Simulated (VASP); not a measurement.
# Sc (Fm-3m) in VASP: single point with LDA

Aim: the single point of Sc with LDA.

Program: VASP 6.6.1. These are calculated values, not measurements. Logs are shortened: lines on timing, memory, paths and dates and some standing lists are left out, and cuts for length are marked.

## (1) The cell of the first run

Symmetry: Fm-3m, No. 225, cubic system. Conventional cell: a = 4.480 Å, b = 4.480 Å, c = 4.480 Å, α = 90.00°, β = 90.00°, γ = 90.00°. Within 4.2 Å of Sc (site symmetry m-3m) lie 12 Sc at 3.17 Å.

This isn't the form of Sc at room conditions, which is hcp.

## (2) Single point, LDA, non-collinear spin, zero start, spin-orbit coupling

The input, INCAR:

```
  ALGO = Normal
  EDIFF = 1E-6
  ENCUT = 500
  GGA_COMPAT = F
  ISIF = 2
  ISMEAR = -1
  LASPH = T
  LCHARG = F
  LMAXMIX = 4
  LORBIT = 11
  LORBMOM = T
  LREAL = F
  LSORBIT = T
  LWAVE = F
  MAGMOM = 0 0 0
  NBANDS = 22
  NELM = 200
  PREC = Accurate
  SIGMA = 0.1
```

The input, KPOINTS:

```
k-points
0
Gamma
  12 12 12
```

The input, POSCAR:

```
Sc
1.0
    0.0000000000      2.2401893390      2.2401893390
    2.2401893390      0.0000000000      2.2401893390
    2.2401893390      2.2401893390      0.0000000000
Sc
1
Direct
    0.0000000000      0.0000000000      0.0000000000
```

Potentials or basis: VASP PAW LDA potentials, release 64 (Sc_sv).

The run is started by

```sh
> cat potpaw_LDA.64/Sc_sv/POTCAR > POTCAR
> mpirun -np 1 vasp_ncl > vasp.out
```

OUTCAR:

```text
EDIFF = 1E-6
   ENCUT = 500
   ISIF = 2
   ISMEAR = -1
   LASPH = T
   LORBIT = 11
   LREAL = F
   LSORBIT = T
   NELM = 200
   PREC = Accurate

 ion  position               nearest neighbor table
   1  0.000  0.000  0.000-

  LATTYP: Found a face centered cubic cell.
 ALAT       =     4.4803786780

  Lattice vectors:

 A1 = (   0.0000000000,   2.2401893390,   2.2401893390)
 A2 = (   2.2401893390,   0.0000000000,   2.2401893390)
 A3 = (   2.2401893390,   2.2401893390,   0.0000000000)

Analysis of symmetry for initial positions (statically):
=====================================================================
 Subroutine PRICEL returns:
 Original cell was already a primitive cell.

 Routine SETGRP: Setting up the symmetry group for a
 face centered cubic supercell.

 Subroutine GETGRP returns: Found 48 space group operations
 (whereof 48 operations were pure point group operations)
 out of a pool of 48 trial point group operations.

The static configuration has the point symmetry O_h .

Analysis of symmetry for dynamics (positions and initial velocities):
=====================================================================
 Subroutine PRICEL returns:
 Original cell was already a primitive cell.

 Routine SETGRP: Setting up the symmetry group for a
 face centered cubic supercell.

 Subroutine GETGRP returns: Found 48 space group operations
 (whereof 48 operations were pure point group operations)
 out of a pool of 48 trial point group operations.

The dynamic configuration has the point symmetry O_h .

Analysis of structural, dynamic, and magnetic symmetry:
=====================================================================
 Subroutine PRICEL returns:
 Original cell was already a primitive cell.

 Routine SETGRP: Setting up the symmetry group for a
 face centered cubic supercell.

 Subroutine GETGRP returns: Found 48 space group operations
 (whereof 48 operations were pure point group operations)
 out of a pool of 48 trial point group operations.

The overall configuration has the point symmetry O_h .

 Subroutine INISYM returns: Found 48 space group operations
 (whereof 48 operations are pure point group operations),
 and found     1 'primitive' translations

[... 146 lines left out ...]
 fundamental gap:      0.0300370298
 Fermi energy:         4.0817605897

 k-point     1 :       0.0000    0.0000    0.0000
  band No.  band energies     occupation
      1     -44.5189      1.00000
      2     -44.5189      1.00000
      3     -23.5496      1.00000
      4     -23.5496      1.00000
      5     -23.0330      1.00000
      6     -23.0330      1.00000
[... 589 lines left out ...]
     21      11.5748      0.00000
     22      11.5748      0.00000

 [... further k-points ...]

------------------------ aborting loop because EDIFF is reached ----------------------------------------

  FORCE on cell =-STRESS in cart. coord.  units (eV):
  Direction    XX          YY          ZZ          XY          YZ          ZX
  --------------------------------------------------------------------------------------
  -------------------------------------------------------------------------------------
  Total        0.0020264      0.0020264      0.0020264     -0.0000000     -0.0000000      0.0000000
  in kB        0.1443962      0.1443962      0.1443962     -0.0000000     -0.0000000      0.0000000
  external PRESSURE =       0.1443962 kB  Pullay stress =       0.0000000 kB

 VOLUME and BASIS-vectors are now :
 -----------------------------------------------------------------------------
  energy-cutoff  :      500.00
  volume of cell :       22.48
      direct lattice vectors                 reciprocal lattice vectors
     0.000000000  2.240189339  2.240189339    -0.223195420  0.223195420  0.223195420
     2.240189339  0.000000000  2.240189339     0.223195420 -0.223195420  0.223195420
     2.240189339  2.240189339  0.000000000     0.223195420  0.223195420 -0.223195420

 POSITION                                       TOTAL-FORCE (eV/Angst)
 -----------------------------------------------------------------------------------
      0.00000      0.00000      0.00000         0.000000      0.000000      0.000000
 -----------------------------------------------------------------------------------
    total drift:                                0.000000      0.000000     -0.000000

  FREE ENERGIE OF THE ION-ELECTRON SYSTEM (eV)
  ---------------------------------------------------
  free  energy   TOTEN  =        -6.7160308696 eV

  energy  without entropy=       -6.6603926754  energy(sigma->0) =       -6.68821177

 orbital moment (x)

 # of ion     p       d       tot
 ----------------------------------------
  1         0.000  -0.000  -0.000
 ----------------------------------------
            0.000  -0.000  -0.000

 orbital moment (y)

 # of ion     p       d       tot
 ----------------------------------------
  1         0.000  -0.000  -0.000
 ----------------------------------------
            0.000  -0.000  -0.000

 orbital moment (z)

 # of ion     p       d       tot
 ----------------------------------------
  1         0.000   0.000   0.000
 ----------------------------------------
            0.000   0.000   0.000

 Spin-Orbit-Coupling matrix elements

 Ion:    1  E_soc:     -0.0077437
 l=   1
     0.0000000    -0.0012740    -0.0012740
    -0.0012740     0.0000000    -0.0012740
    -0.0012740    -0.0012740     0.0000000
 l=   2
     0.0000000    -0.0000013     0.0000000    -0.0000013    -0.0000154
    -0.0000013     0.0000000    -0.0000115    -0.0000013    -0.0000038
     0.0000000    -0.0000115     0.0000000    -0.0000115     0.0000000
    -0.0000013    -0.0000013    -0.0000115     0.0000000    -0.0000038
    -0.0000154    -0.0000038     0.0000000    -0.0000038     0.0000000
 l=   3
     0.0000000     0.0000000     0.0000000     0.0000000     0.0000000     0.0000000     0.0000000
     0.0000000     0.0000000     0.0000000     0.0000000     0.0000000     0.0000000     0.0000000
     0.0000000     0.0000000     0.0000000     0.0000000     0.0000000     0.0000000     0.0000000
     0.0000000     0.0000000     0.0000000     0.0000000     0.0000000     0.0000000     0.0000000
     0.0000000     0.0000000     0.0000000     0.0000000     0.0000000     0.0000000     0.0000000
     0.0000000     0.0000000     0.0000000     0.0000000     0.0000000     0.0000000     0.0000000
     0.0000000     0.0000000     0.0000000     0.0000000     0.0000000     0.0000000     0.0000000

 total charge

# of ion       s       p       d       tot
------------------------------------------
    1        2.299   6.104   1.114   9.517

 magnetization (x)

# of ion       s       p       d       tot
------------------------------------------
    1       -0.000   0.000  -0.000  -0.000

 magnetization (y)

# of ion       s       p       d       tot
------------------------------------------
    1        0.000   0.000   0.000   0.000

 magnetization (z)

# of ion       s       p       d       tot
------------------------------------------
    1       -0.000  -0.000  -0.000  -0.000
```

OSZICAR:

```text
N       E                     dE             d eps       ncg     rms          rms(c)
DAV:   1     0.127367214744E+03    0.12737E+03   -0.48647E+03  3216   0.106E+03
DAV:   2    -0.206225854216E+01   -0.12943E+03   -0.12676E+03  3256   0.413E+02
DAV:   3    -0.726198802243E+01   -0.51997E+01   -0.50198E+01  4918   0.107E+02
DAV:   4    -0.734381554669E+01   -0.81828E-01   -0.81510E-01  4838   0.118E+01
DAV:   5    -0.734478360565E+01   -0.96806E-03   -0.96804E-03  4716   0.140E+00    0.582E+00
DAV:   6    -0.679408062390E+01    0.55070E+00   -0.87488E-01  4414   0.149E+01    0.173E+00
DAV:   7    -0.672206424871E+01    0.72016E-01   -0.17960E-01  4526   0.616E+00    0.484E-01
DAV:   8    -0.671634959779E+01    0.57147E-02   -0.11568E-02  3646   0.176E+00    0.178E-01
DAV:   9    -0.671602190728E+01    0.32769E-03   -0.98808E-04  4420   0.536E-01    0.457E-02
DAV:  10    -0.671603256401E+01   -0.10657E-04   -0.67006E-05  4626   0.126E-01    0.168E-02
DAV:  11    -0.671603093986E+01    0.16242E-05   -0.24911E-05  4314   0.776E-02    0.217E-03
DAV:  12    -0.671603086963E+01    0.70228E-07   -0.55841E-07  2024   0.156E-02
   1 F= -.67160309E+01 E0= -.66882118E+01  d E =-.556382E-01  mag=     0.0000     0.0000    -0.0000
```

Wall time 45 s (1 thread of Intel Xeon 8481C, shared host); peak memory 0.2 GiB.

What came out:

```yaml
Free_energy: -6.7160 eV
Pressure: 0.0 GPa
Net_moment: 0.00 μB per cell
Valence_electrons_inside_the_program's_atomic_spheres: Sc 9.52
```

Moments on the atoms (μB; x, y, z):
```
Sc  0.00 0.00 0.00
```
